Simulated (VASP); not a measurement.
# Ni (Fm-3m) in VASP: a series of runs

The runs below take Ni through single point, with BLYP, B3LYP.

All numbers are computed with VASP 6.6.1; they aren't measurements. Logs are shortened: lines on timing, memory, paths and dates and some standing lists are left out, and cuts for length are marked.

### Step 1. The cell of the first run

The structure is cubic, space group Fm-3m (No. 225). The conventional cell has a = 3.573 Å, b = 3.573 Å, c = 3.573 Å, α = 90.00°, β = 90.00°, γ = 90.00°. Ni (site symmetry m-3m) has 12 Ni at 2.53 Å within 3.3 Å.

### Step 2. Single point, BLYP

INCAR reads:

```
PREC = Accurate
ENCUT = 520
EDIFF = 1E-6
ISMEAR = -1
SIGMA = 0.1
LREAL = F
LASPH = T
NELM = 80
ALGO = Normal
ISIF = 2
LWAVE = F
LCHARG = F
GGA = B5
ALDAX = 1.0
AGGAX = 1.0
AGGAC = 1.0
ALDAC = 0.0
NBANDS = 11
```

KPOINTS reads:

```
regular mesh
0
Gamma
  8 8 8
```

POSCAR reads:

```
Ni
1.0
    0.0000000000      1.7865802205      1.7865802205
    1.7865802205      0.0000000000      1.7865802205
    1.7865802205      1.7865802205      0.0000000000
Ni
1
Direct
    0.0000000000      0.0000000000      0.0000000000
```

Potentials or basis: VASP PAW PBE potentials, release 64 (Ni).

Command:

```
cat potpaw_PBE.64/Ni/POTCAR > POTCAR
mpirun -np 1 vasp_std > vasp.out
```

OUTCAR:

```text
PREC = Accurate
   ENCUT = 520
   EDIFF = 1E-6
   ISMEAR = -1
   LREAL = F
   LASPH = T
   NELM = 80
   ISIF = 2
   GGA = B5

 ion  position               nearest neighbor table
   1  0.000  0.000  0.000-

  LATTYP: Found a face centered cubic cell.
 ALAT       =     3.5731604410

  Lattice vectors:

 A1 = (   0.0000000000,   1.7865802205,   1.7865802205)
 A2 = (   1.7865802205,   0.0000000000,   1.7865802205)
 A3 = (   1.7865802205,   1.7865802205,   0.0000000000)

Analysis of symmetry for initial positions (statically):
=====================================================================
 Subroutine PRICEL returns:
 Original cell was already a primitive cell.

 Routine SETGRP: Setting up the symmetry group for a
 face centered cubic supercell.

 Subroutine GETGRP returns: Found 48 space group operations
 (whereof 48 operations were pure point group operations)
 out of a pool of 48 trial point group operations.

The static configuration has the point symmetry O_h .

Analysis of symmetry for dynamics (positions and initial velocities):
=====================================================================
 Subroutine PRICEL returns:
 Original cell was already a primitive cell.

 Routine SETGRP: Setting up the symmetry group for a
 face centered cubic supercell.

 Subroutine GETGRP returns: Found 48 space group operations
 (whereof 48 operations were pure point group operations)
 out of a pool of 48 trial point group operations.

The dynamic configuration has the point symmetry O_h .

 Subroutine INISYM returns: Found 48 space group operations
 (whereof 48 operations are pure point group operations),
 and found     1 'primitive' translations

----------------------------------------------------------------------------------------

                                     Primitive cell

  volume of cell :      11.4051

  direct lattice vectors                    reciprocal lattice vectors
     0.000000000  1.786580221  1.786580221    -0.279864287  0.279864287  0.279864287
     1.786580221  0.000000000  1.786580221     0.279864287 -0.279864287  0.279864287
     1.786580221  1.786580221  0.000000000     0.279864287  0.279864287 -0.279864287

  length of vectors
     2.526605978  2.526605978  2.526605978     0.484739165  0.484739165  0.484739165

  position of ions in fractional coordinates (direct lattice)
     0.000000000  0.000000000  0.000000000

  ion indices of the primitive-cell ions
   primitive index   ion index
                 1           1

----------------------------------------------------------------------------------------

 KPOINTS: regular mesh

Automatic generation of k-mesh.
 Grid dimensions read from file:
 generate k-points for:    8    8    8

 Generating k-lattice:

  Cartesian coordinates                     Fractional coordinates (reciprocal lattice)
    -0.034983036  0.034983036  0.034983036     0.125000000  0.000000000  0.000000000
     0.034983036 -0.034983036  0.034983036     0.000000000  0.125000000  0.000000000
     0.034983036  0.034983036 -0.034983036     0.000000000  0.000000000  0.125000000

  Length of vectors
     0.060592396  0.060592396  0.060592396

  Shift w.r.t. Gamma in fractional coordinates (k-lattice)
     0.000000000  0.000000000  0.000000000

 Subroutine IBZKPT returns following result:
 ===========================================

 Found     29 irreducible k-points:

 Following reciprocal coordinates:
            Coordinates               Weight
  0.000000  0.000000  0.000000      1.000000
  0.125000  0.000000  0.000000      8.000000
  0.250000  0.000000  0.000000      8.000000
  0.375000  0.000000  0.000000      8.000000
  0.500000  0.000000  0.000000      4.000000
  0.125000  0.125000  0.000000      6.000000
[... 16 lines left out ...]
  0.500000  0.250000  0.125000     48.000000
 -0.375000  0.250000  0.125000     24.000000
 [... further k-points ...]
   k-points           NKPTS =     29   k-points in BZ     NKDIM =     29   number of bands    NBANDS=     11
   number of dos      NEDOS =    301   number of ions     NIONS =      1
   total plane-waves  NPLWV =   8000
   dimension x,y,z NGX =    20 NGY =   20 NGZ =   20
   dimension x,y,z NGXF=    40 NGYF=   40 NGZF=   40
   ions per type =               1
   NGX,Y,Z   is equivalent  to a cutoff of  13.16, 13.16, 13.16 a.u.
   NGXF,Y,Z  is equivalent  to a cutoff of  26.32, 26.32, 26.32 a.u.
 SYSTEM =  unknown system
   PREC   = accura    normal or accurate (medium, high low for compatibility)
   ISTART =      0    job   : 0-new  1-cont  2-samecut
   ICHARG =      2    charge: 1-file 2-atom 10-const
   ISPIN  =      1    spin polarized calculation?
   LNONCOLLINEAR =      F non collinear calculations
   LSORBIT =      F    spin-orbit coupling
   LASPH  =      T    aspherical Exc in radial PAW
   ENCUT  =  520.0 eV  38.22 Ry    6.18 a.u.   4.70  4.70  4.70*2*pi/ulx,y,z
   NELM   =     80;   NELMIN=  2; NELMDL= -5     # of ELM steps
   EDIFF  = 0.1E-05   stopping-criterion for ELM
   LREAL  =      F    real-space projection
   EDIFFG = 0.1E-04   stopping-criterion for IOM
   NSW    =      0    number of steps for IOM
   IBRION =     -1    ionic relax: 0-MD 1-quasi-New 2-CG
   NFREE  =      0    steps in history (QN), initial steepest desc. (CG)
   ISIF   =      2    stress and relaxation
   ISYM   =      2    0-nonsym 1-usesym 2-fastsym
   POTIM  = 0.5000    time-step for ionic-motion
   TEBEG  =    0.0;   TEEND  =   0.0 temperature during run
   PSTRESS=    0.0 pullay stress
   NELECT =      10.0000    total number of electrons
   NUPDOWN=      -1.0000    fix difference up-down
   EMIN   =  10.00;   EMAX   =-10.00  energy-range for DOS
   EFERMI =   0.00;   METHOD = LEGACY
   ISMEAR =    -1;   SIGMA  =   0.10  broadening in eV -4-tet -1-fermi 0-gaus
   EFERMI_NEDOS =   21; number of points for ismear=-14 and -15
   IALGO  =     38    algorithm
   IMIX   =      4    mixing-type and parameters
     AMIX     =   0.40;   BMIX     =  1.00
     AMIX_MAG =   1.60;   BMIX_MAG =  1.00
  volume/ion in A,a.u.               =      11.41        76.97
  Fermi-wavevector in a.u.,A,eV,Ry     =   1.566904  2.961019 33.404851  2.455187
  Thomas-Fermi vector in A             =   2.669163
   LORBIT       =      0    0 simple, 1 ext, 2 COOP (PROOUT), +10 PAW based schemes
   GGA     = B5    functional components
   LHFCALC =     F    Hartree Fock is set to
   AEXX    =    0.0000 exact exchange contribution
   IVDW    =     0    specifies the selected vdW correction
   LEPSILON=     F    determine dielectric tensor
   LRPA    =     F    only Hartree local field effects (RPA)
 non-spin polarized calculation
  energy-cutoff  :      520.00
  volume of cell :       11.41
 maximum number of plane-waves:       331
   NGX =  9   NGY =  9   NGZ =  9

 number of electron      10.0000000 magnetization

 number of electron       9.9999998 magnetization

 Free energy of the ion-electron system (eV)
  ---------------------------------------------------
  ext. energy  EPLUGINS =         0.00000000
  ---------------------------------------------------
  free energy    TOTEN  =        -4.58708077 eV

  energy without entropy =       -4.48501450  energy(sigma->0) =       -4.53604764

 E-fermi :   9.0220     XC(G=0): -12.3895

 val. band max:        9.0073595894   @ k =  -0.3750   0.3750   0.1250
 cond. band min:       9.0267022017   @ k =   0.5000   0.2500   0.0000
 fundamental gap:      0.0193426123
 Fermi energy:         9.0220439710

 k-point     1 :       0.0000    0.0000    0.0000
  band No.  band energies     occupation
      1       0.6309      2.00000
      2       7.2623      2.00000
      3       7.2623      2.00000
      4       7.2623      2.00000
      5       8.2684      1.99893
      6       8.2684      1.99893
      7      32.8002      0.00000
      8      36.0564      0.00000
      9      36.0564      0.00000
     10      36.0564      0.00000
     11      39.0205      0.00000

 k-point     2 :       0.1250    0.0000    0.0000
  band No.  band energies     occupation
      1       1.2149      2.00000
      2       7.1248      2.00000
      3       7.3758      2.00000
      4       7.3758      2.00000
      5       8.2311      1.99927
      6       8.2311      1.99927
      7      29.6407      0.00000
      8      33.6605      0.00000
      9      35.0343      0.00000
     10      35.0343      0.00000
     11      40.3958      0.00000

 k-point     3 :       0.2500    0.0000    0.0000
  band No.  band energies     occupation
      1       2.8058      2.00000
      2       6.9410      2.00000
      3       7.4489      2.00000
      4       7.4489      2.00000
      5       8.3691      1.99709
      6       8.3691      1.99709
      7      23.3469      0.00000
      8      32.8880      0.00000
      9      33.8818      0.00000
     10      33.8818      0.00000
     11      39.5057      0.00000

 k-point     4 :       0.3750    0.0000    0.0000
  band No.  band energies     occupation
      1       4.4580      2.00000
      2       7.2990      2.00000
      3       7.2990      2.00000
      4       7.6496      2.00000
      5       8.7721      1.84820
      6       8.7721      1.84819
      7      17.8006      0.00000
      8      31.8421      0.00000
      9      33.2123      0.00000
     10      33.2123      0.00000
     11      37.1069      0.00000
[... 239 lines left out ...]
 k-point    22 :       0.3750    0.2500    0.1250
  band No.  band energies     occupation
      1       4.0546      2.00000
      2       6.4791      2.00000
      3       7.2392      2.00000
      4       8.0807      1.99984
      5       8.1153      1.99977
      6       9.0911      0.66779
      7      24.1979      0.00000
      8      24.8428      0.00000
      9      30.1746      0.00000
     10      34.6141      0.00000
     11      36.9572      0.00000

 k-point    23 :       0.5000    0.2500    0.1250
  band No.  band energies     occupation
      1       5.4234      2.00000
      2       6.5380      2.00000
      3       6.9166      2.00000
      4       7.9196      1.99997
      5       8.6836      1.93446
      6      10.5351      0.00000
      7      18.8459      0.00000
      8      24.3104      0.00000
      9      27.2931      0.00000
     10      34.7215      0.00000
     11      38.4001      0.00000

 k-point    24 :      -0.3750    0.2500    0.1250
  band No.  band energies     occupation
      1       5.7301      2.00000
      2       6.5217      2.00000
      3       7.1549      2.00000
      4       7.7957      1.99999
      5       8.9067      1.52018
      6      12.7088      0.00000
      7      15.1673      0.00000
      8      25.0032      0.00000
      9      25.5031      0.00000
     10      34.3417      0.00000
     11      38.4164      0.00000

 [... further k-points ...]

------------------------ aborting loop because EDIFF is reached ----------------------------------------

  FORCE on cell =-STRESS in cart. coord.  units (eV):
  Direction    XX          YY          ZZ          XY          YZ          ZX
  --------------------------------------------------------------------------------------
  -------------------------------------------------------------------------------------
  Total        0.0727517      0.0727517      0.0727517      0.0000000      0.0000000     -0.0000000
  in kB       10.2201231     10.2201231     10.2201231      0.0000000      0.0000000     -0.0000000
  external PRESSURE =      10.2201231 kB  Pullay stress =       0.0000000 kB

 VOLUME and BASIS-vectors are now :
 -----------------------------------------------------------------------------
  energy-cutoff  :      520.00
  volume of cell :       11.41
      direct lattice vectors                 reciprocal lattice vectors
     0.000000000  1.786580221  1.786580221    -0.279864287  0.279864287  0.279864287
     1.786580221  0.000000000  1.786580221     0.279864287 -0.279864287  0.279864287
     1.786580221  1.786580221  0.000000000     0.279864287  0.279864287 -0.279864287

 POSITION                                       TOTAL-FORCE (eV/Angst)
 -----------------------------------------------------------------------------------
      0.00000      0.00000      0.00000         0.000000     -0.000000     -0.000000
 -----------------------------------------------------------------------------------
    total drift:                               -0.000000     -0.000000     -0.000000

  FREE ENERGIE OF THE ION-ELECTRON SYSTEM (eV)
  ---------------------------------------------------
  free  energy   TOTEN  =        -4.5870807742 eV

  energy  without entropy=       -4.4850145006  energy(sigma->0) =       -4.53604764
```

Wall time 7.9 s (1 thread of AMD EPYC 7R13 (Zen 3), shared host); peak memory 0.09 GiB.

Results:

```yaml
Free_energy: -4.5871 eV
Pressure: 1.0 GPa
Band_gap_on_the_k_mesh: zero (bands 5 and 6 overlap by 0.93 eV)
```

Levels at points of the mesh, in eV from the Fermi level:
| k point | band 3 | band 4 | band 5 | band 6 | band 7 | band 8 |
| --- | --- | --- | --- | --- | --- | --- |
| (0.00, 0.00, 0.00) | -1.76 | -1.76 | -0.75 | -0.75 | 23.78 | 27.03 |
| (0.50, 0.00, 0.00) | -1.81 | -0.05 | -0.05 | 0.16 | 5.75 | 22.36 |
| (0.50, 0.50, 0.00) | -0.07 | 0.14 | 0.14 | 2.73 | 9.20 | 14.60 |

Caveat: the k points lie up to 0.38 Å⁻¹ apart, too coarse for converged energies and pressures of a metal; the PAW data sets were made with another functional, which shifts forces and pressure a little; the run has no spin polarisation.

### Step 3. Single point, B3LYP

POSCAR is that of step 2.

INCAR.step1 reads:

```
PREC = Accurate
ENCUT = 520
EDIFF = 1E-5
ISMEAR = -1
SIGMA = 0.1
LREAL = False
LASPH = True
NELM = 60
ALGO = Normal
ISIF = 2
LWAVE = True
LCHARG = False
NBANDS = 11
GGA = PE
```

INCAR.step2 reads:

```
PREC = Accurate
ENCUT = 520
EDIFF = 1E-6
ISMEAR = -1
SIGMA = 0.1
LREAL = False
LASPH = True
NELM = 60
ALGO = Normal
ISIF = 2
LWAVE = False
LCHARG = False
GGA = B3
LHFCALC = True
AEXX = 0.2
AGGAX = 0.72
AGGAC = 0.81
ALDAC = 0.19
PRECFOCK = Normal
NBANDS = 11
ISTART = 1
```

KPOINTS is that of step 2.

Potentials or basis: VASP PAW PBE potentials, release 64 (Ni).

Command:

```
cat potpaw_PBE.64/Ni/POTCAR > POTCAR
cp INCAR.step1 INCAR
mpirun -np 1 vasp_std > vasp.out
cp INCAR.step2 INCAR
mpirun -np 1 vasp_std > vasp.out
```

Run time: 31 min. Hardware: 1 thread of AMD EPYC 7R13 (Zen 3), shared host; peak memory 0.11 GiB.

The run converged. Its results:

```yaml
Free_energy: -5.5630 eV
Pressure: -6.2 GPa
Band_gap_on_the_k_mesh: zero (bands 5 and 6 overlap by 2.10 eV)
```

Levels at points of the mesh, in eV from the Fermi level:
| k point | band 1 | band 2 | band 3 | band 4 | band 5 | band 6 | band 7 | band 8 | band 9 | band 10 |
| --- | --- | --- | --- | --- | --- | --- | --- | --- | --- | --- |
| (0.00, 0.00, 0.00) | -9.06 | -2.42 | -2.42 | -2.42 | -1.60 | -1.60 | 25.44 | 29.01 | 29.01 | 29.01 |
| (0.50, 0.00, 0.00) | -4.92 | -2.66 | -2.66 | -0.44 | -0.44 | 0.88 | 7.32 | 23.96 | 26.05 | 26.05 |
| (0.50, 0.50, 0.00) | -5.00 | -4.29 | -0.84 | 0.49 | 0.49 | 3.79 | 10.85 | 16.35 | 16.35 | 21.71 |

Caveat: the k points lie up to 0.38 Å⁻¹ apart, too coarse for converged energies and pressures of a metal; the PAW data sets were made with another functional, which shifts forces and pressure a little; the run has no spin polarisation. Spin polarisation is off, so any magnetic state and its effect on volume and gap are missing.

The gap in the log of VASP goes by the Fermi energy; the results here count the filled bands.